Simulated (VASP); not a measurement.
ZnSe:

```
CELL_PARAMETERS angstrom
0.07081 2.83242 2.83242
2.83242 0.07081 2.83242
2.90323 2.90323 0.00000
ATOMIC_POSITIONS crystal
Zn 0.00423 0.00423 0.99577
Se 0.24577 0.24577 0.25423
```

This cell differs from its parent crystal: shear xy strain +5.0%.

Program: VASP 6.6.1. Alike in all runs: task single point; potentials or basis VASP PAW PBE potentials, release 64 (Zn, Se); no spin polarisation; cell as given; cutoff (eV) 520. Hardware: 1 thread of AMD EPYC 9R45 96-Core Processor (Zen 5) (shared host).

Q: Order these runs on this cell by their wall time, lowest first.
A. level PBE; k mesh 8 × 8 × 8; smearing fermi-dirac 0.02 eV
B. level r2SCAN; k mesh 8 × 8 × 8; smearing gaussian 0.01 eV
C. level PBE; k mesh 4 × 4 × 4; smearing gaussian 0.01 eV

A: C (8.5 s), A (31 s), B (140 s).

Caveats: some runs use coarse meshes.
